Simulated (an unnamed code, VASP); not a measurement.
GaSb3: VASP beside the unnamed code

```
Ga Sb
1.0
     0.00000    3.78286    3.58615
     3.78286    0.00000    3.58615
     3.78286    3.78286    0.00000
Ga Sb
1 3
Cartesian
  0.0000 0.0000 0.0000
  1.8914 1.8914 1.7931
  5.6743 5.6743 5.3792
  3.7829 3.7829 3.5862
```

Alike in both runs: task single point; functional LDA; k mesh 10 × 10 × 10; occupations gaussian, width 0.15 eV; no spin polarisation.

|  | VASP | unnamed code |
| --- | --- | --- |
| version | VASP 6.6.1 | unnamed code |
| potentials or method | VASP PAW LDA potentials, release 64 (Ga_d, Sb), cutoff 520 eV | scalar-relativistic, plane waves, PAW |
| valence electrons in the cell | 28 | 58 |

The unnamed code gave:

```
gap on the k mesh at the Fermi level (eV)                     : none
pressure (GPa)                                                : -4.1
traceless stress, the component that is largest in VASP (GPa) : 0.43
```

**Question.** Which values does VASP return?

**Answer.** gap on the k mesh at the Fermi level (eV): none; pressure (GPa): -4.1; traceless stress, the component that is largest in VASP (GPa): 0.45.

LDA's correlation is that of Perdew and Zunger in VASP and of Perdew and Wang (1992) in the unnamed code. A gap of «none» marks a metal or a gap that the smearing closes. VASP's potentials hold 28 valence electrons a cell and the unnamed code's 58, so a difference there can come from the potentials and not from the codes.

Spin-orbit coupling is off throughout.

Run times:

- unnamed code: 20 s of wall time on 2 threads of an Arm Neoverse N1, started by `dft run input.yaml --threads 2 --pin off --max-ram 4096MiB --backend cpu --events-out ev --progress --plain --runs-dir out`.

Each run was timed once on a host shared with other jobs, which can slow it. A run may also have computed things that aren't shown. The unnamed code was a development build. These times show the scale of the cost.
